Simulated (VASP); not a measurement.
CaRu, 2 atoms in the cell. Symmetry: P-6m2, No. 187, hexagonal system. The conventional cell has a = 3.397 Å, b = 3.397 Å, c = 5.548 Å, α = 90.00°, β = 90.00°, γ = 120.00°. Within 4.5 Å of Ca (site symmetry -6m2) lie 6 Ca at 3.40 Å and 6 Ru at 3.40 Å. Ru (site symmetry -6m2) has 6 Ru at 3.40 Å and 6 Ca at 3.40 Å within 4.5 Å. 

```yaml
Program: VASP 6.6.1
Task: relaxation of cell and atoms
Functional: PBE
Potentials_or_basis: VASP PAW PBE potentials, release 64 (Ca_sv, Ru_pv)
Cutoff: 500 eV
k_mesh: 6 × 6 × 4
Occupations: gaussian, width 0.1 eV
Spin: no spin polarisation
Dipole_correction: no
Further_INCAR_settings: ALGO = Normal; EDIFF = 1e-07; IBRION = 2; EDIFFG = -0.04; NSW = 90; ISIF = 3
```

Potentials or basis: VASP PAW PBE potentials, release 64 (Ca_sv, Ru_pv).

Launch:

```console
$ cat potpaw_PBE.64/Ca_sv/POTCAR potpaw_PBE.64/Ru_pv/POTCAR > POTCAR
$ mpirun -np 1 vasp_std > vasp.out
```

Hardware: 1 thread of Intel Xeon 8481C, with other jobs on the host.

Task: Estimate the wall time of this run.

Result: Run time: 61 s on 1 thread of Intel Xeon 8481C, with other jobs on the host, peak memory 0.19 GiB. Counts: scf iterations 39, k points 21, ion steps 3.
